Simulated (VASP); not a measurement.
KCl:

```
K Cl
1.0
     3.77117    0.00000    0.00000
     0.00000    3.77117    0.00000
     0.00000    0.00000    3.77117
K Cl
1 1
Cartesian
  0.0000 0.0000 0.0000
  1.8856 1.8856 1.8856
```

Program: VASP 6.6.1. Alike in all runs: task single point; potentials or basis VASP PAW PBE potentials, release 64 (K_sv, Cl); no spin polarisation; cell as given; cutoff (eV) 520.

Task: Order these runs on this cell by their band gap on the k mesh, lowest first.
A. level PBE; k mesh 6 × 6 × 6; smearing gaussian 0.01 eV
B. level HSE06; k mesh 4 × 4 × 4; smearing gaussian 0.2 eV; grid for exact exchange (PRECFOCK) Normal; share of exact exchange 0.25; screening parameter 0.2079 1/Å
C. level PBE-based screened hybrid with 20 % exact exchange; k mesh 4 × 4 × 4; smearing gaussian 0.01 eV; grid for exact exchange (PRECFOCK) Normal; share of exact exchange 0.2; screening parameter 0.3 1/Å
D. level PBE-based screened hybrid with 15 % exact exchange; k mesh 4 × 4 × 4; smearing gaussian 0.01 eV; grid for exact exchange (PRECFOCK) Normal; share of exact exchange 0.15; screening parameter 0.3 1/Å

Result: A (5.03 eV), D (5.68 eV), C (5.90 eV), B (6.36 eV).

Caveats: the structure was generated, so it needn't be the stable form of KCl.

A k mesh can miss the band edges.

Cost: 4 timed runs behind this (inputs of 2 atoms) needed 14 s to 9.1 min of wall time each, on one MPI rank of Intel Xeon Platinum 8259CL (Skylake/Cascade Lake). Of these: PBE single point, 14 s; HSE06 single point, 9.1 min. Launch command: `mpirun -np 1 vasp_std > vasp.out`. Each time covers all that its run computed. The hosts were shared with other jobs, which can slow a run.
